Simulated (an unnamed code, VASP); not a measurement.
One calculation of TiO2, two programs

```
Ti O
1.0
    -1.89920    1.89920    4.84942
     1.89920   -1.89920    4.84942
     1.89920    1.89920   -4.84942
Ti O
2 4
Direct
  0.00000 0.00000 0.00000
  0.75000 0.25000 0.50000
  0.20645 0.20645 0.00000
  0.95645 0.45645 0.50000
  0.54355 0.04355 0.50000
  0.79355 0.79355 0.00000
```

Alike in both runs: functional PBE; k mesh 10 × 10 × 10; occupations gaussian, width 0.02 eV; no spin polarisation.

The unnamed code relaxed the structure, and its values are those at the end. VASP's run is a single point on that final structure, the one shown.

```csv
,VASP,unnamed code
version,VASP 6.6.1,unnamed code
potentials or method,"VASP PAW PBE potentials, release 64 (Ti_sv, O)","scalar-relativistic, plane waves"
plane-wave cutoff (eV),600,1240
valence electrons in the cell,48,48
```

|  | VASP | unnamed code | unnamed code less VASP |
| --- | --- | --- | --- |
| gap on the k mesh at the Fermi level (eV) | 2.11 | 2.14 | +0.024 |
| least direct gap on the mesh (eV) | 2.41 | 2.44 | +0.025 |
| pressure (GPa) | 0.5 | 0.0 | -0.53 |
| rms of the force components (eV/Å) | 0.010 | 0.000 | -0.0097 |

Cost of the runs:

|  | unnamed code | VASP |
| --- | --- | --- |
| wall time | 220 s | not given |
| run on | 2 threads | 1 core |
| processor | Intel Xeon Platinum 8488C (Sapphire Rapids) | virtual AMD Turin |
| launch command | `dft run input.yaml --threads 2 --pin off --max-ram 5120MiB --backend cpu --events-out ev --progress --plain --runs-dir out` | `mpirun -np 1 vasp_std > vasp.out` |

Each time is that of a single run on a shared host, so it is rough. The unnamed code's time covers its whole relaxation, of 8 steps. The unnamed code was a development build. These times show the scale of the cost.
